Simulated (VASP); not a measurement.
Set up this calculation in VASP 6.6.1, as the native input.

* Task: single point
* Functional: r2SCAN
* Potentials or basis: VASP PAW PBE potentials, release 64 (Ag, I)
* Cutoff: 550 eV
* k mesh: 8 × 8 × 8
* Occupations: gaussian, width 0.01 eV
* Spin: no spin polarisation
* Dipole correction: no
* Further INCAR settings: ALGO = Normal; EDIFF = 1e-06; NBANDS = 16

AgI:

```
CELL_PARAMETERS angstrom
-2.33478 2.32432 3.29075
2.33478 -2.32432 3.29075
2.33478 2.32432 -3.29075
ATOMIC_POSITIONS crystal
Ag 0.24938 0.74938 0.50000
I 0.00062 0.00062 0.00000
```

This cell differs from its parent crystal: uniaxial x strain +0.5%.

These files were run (other wordings do the same):

POSCAR

```
AgI
1.0
   -2.3347844074      2.3243249452      3.2907520921
    2.3347844074     -2.3243249452      3.2907520921
    2.3347844074      2.3243249452     -3.2907520921
Ag I
1 1
Direct
    0.2493810404      0.7493810404      0.5000000000
    0.0006189596      0.0006189596      0.0000000000
```

INCAR.step1

```
SYSTEM = AgI
PREC = Accurate ; ENCUT = 550
ISMEAR = 0 ; SIGMA = 0.01
LREAL = .False. ; LASPH = .True.
NELM = 120 ; NBANDS = 16
GGA = PE ; ALGO = Normal
EDIFF = 1E-5 ; LWAVE = .True.
LCHARG = .False. ; GGA_COMPAT = .False.
```

INCAR.step2

```
SYSTEM = AgI
PREC = Accurate ; ENCUT = 550
EDIFF = 1E-6 ; ISMEAR = 0
SIGMA = 0.01 ; LREAL = .False.
LASPH = .True. ; NELM = 120
ALGO = Normal ; ISIF = 2
LWAVE = .False. ; LCHARG = .True.
METAGGA = R2SCAN ; LMIXTAU = .True.
LELF = .True. ; LVHAR = .True.
NBANDS = 16 ; ISTART = 1
GGA_COMPAT = .False.
```

KPOINTS

```
Automatic mesh
0
Gamma
  8 8 8
  0 0 0
```

Potentials or basis: VASP PAW PBE potentials, release 64 (Ag, I).

Launch:

```bash
$ cat potpaw_PBE.64/Ag/POTCAR potpaw_PBE.64/I/POTCAR > POTCAR
$ cp INCAR.step1 INCAR
$ mpirun -np 1 vasp_std > vasp.out
$ cp INCAR.step2 INCAR
$ mpirun -np 1 vasp_std > vasp.out
```

Results of the run:

```json
{
  "Pressure": "-0.2 GPa",
  "Band gap on the k mesh": "1.79 eV"
}
```

Caveat: the cell differs from its parent crystal (uniaxial x strain +0.5%); the PAW data sets were made with another functional, which shifts forces and pressure a little; spin-orbit coupling is left out, which moves the levels of the heavy elements.

Run time: 3.7 min on 1 thread of Intel(R) Xeon(R) Platinum 8488C (Sapphire Rapids), with other jobs on the host, peak memory 0.3 GiB.
